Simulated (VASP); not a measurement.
Here is a VASP 6.6.1 calculation.

File INCAR:

```
SYSTEM = O
ALGO = Normal ; EDIFF = 1E-6
ENCUT = 520 ; GGA = PS
ISIF = 2 ; ISMEAR = 0
ISPIN = 2 ; LASPH = .TRUE.
LCHARG = .FALSE. ; LORBIT = 11
LREAL = .FALSE. ; LWAVE = .FALSE.
MAGMOM = 1 1 ; NBANDS = 17
NELM = 150 ; PREC = Accurate
SIGMA = 0.01
```

Contents of KPOINTS:

```
k-points
0
G
  1 1 1
  0 0 0
```

POSCAR

```
O
1.0
   10.0000000000      0.0000000000      0.0000000000
    0.0000000000     10.5000000000      0.0000000000
    0.0000000000      0.0000000000     11.0000000000
O
2
Direct
    0.5000000000      0.5000000000      0.4449587580
    0.5000000000      0.5000000000      0.5550412420
```

Potentials or basis: VASP PAW PBE potentials, release 64 (O).

Run with:

```sh
$ cat potpaw_PBE.64/O/POTCAR > POTCAR
$ mpirun -np 1 vasp_gam > vasp.out
```

Task: Predict the largest force.

Result: 1.305 eV/Å.

Task: What does it give for the net moment?

Result: 2.00 μB per cell.

Task: Predict the site moments.

Result: O +0.81 μB.

Task: What does it give for the gap between the frontier levels?

Result: 2.26 eV.

Forces on the atoms (eV/Å):
```
O    0.000  0.000 -1.305
O    0.000  0.000  1.305
```

Caveat: the standard files for N, O and F lose accuracy on very short bonds; the PAW data sets were made with another functional, which shifts forces and pressure a little.

Run time: the PBEsol single point behind this (2 atoms in its input) needed 87 s of wall time on one MPI rank of Intel Xeon 6975P-C (Granite Rapids). The host was shared with other jobs, which can slow a run.
